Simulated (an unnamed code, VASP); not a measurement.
**Cu2O in VASP and in the unnamed code**

```
Cu O
1.0
     4.29824    0.00000    0.00000
     0.00000    4.29824    0.00000
     0.00000    0.00000    4.29824
Cu O
4 2
Direct
  0.25000 0.25000 0.25000
  0.25000 0.75000 0.75000
  0.75000 0.75000 0.25000
  0.75000 0.25000 0.75000
  0.00000 0.00000 0.00000
  0.50000 0.50000 0.50000
```

Alike in both runs: functional PBE; k mesh 8 × 8 × 8; occupations gaussian, width 0.02 eV; no spin polarisation.

The unnamed code relaxed the structure, and its values are those at the end. VASP's run is a single point on that final structure, the one shown.

```csv
,VASP,unnamed code
version,VASP 6.6.1,unnamed code
potentials or method,"VASP PAW PBE potentials, release 64 (Cu, O)","scalar-relativistic, plane waves, PAW"
plane-wave cutoff (eV),600,420
valence electrons in the cell,56,88
```

The unnamed code gave:

```
gap on the k mesh at the Fermi level (eV) : 0.48
least direct gap on the mesh (eV)         : 0.48
pressure (GPa)                            : 0.0
```

Q: Estimate VASP's values.

A: gap on the k mesh at the Fermi level (eV): 0.48; least direct gap on the mesh (eV): 0.48; pressure (GPa): 0.6.

The functional is the same, so the differences come from potentials, cutoffs and numerics. VASP's potentials hold 56 valence electrons a cell and the unnamed code's 88, so a difference there can come from the potentials and not from the codes.

Run times:

|  | VASP | unnamed code |
| --- | --- | --- |
| wall time | not given | 64 s |
| run on | 1 core | 1 thread |
| processor | Intel Xeon 8259CL | Arm Neoverse V1 |
| launch command | `mpirun -np 1 vasp_std > vasp.out` | `dft run input.yaml --threads 1 --pin off --max-ram 2560MiB --backend cpu --events-out ev --progress --plain --runs-dir out` |

Each run was timed once on a shared host, so it is rough. The unnamed code's time covers its whole relaxation, of 7 steps. The unnamed code was a development build. These times show the scale of the cost.
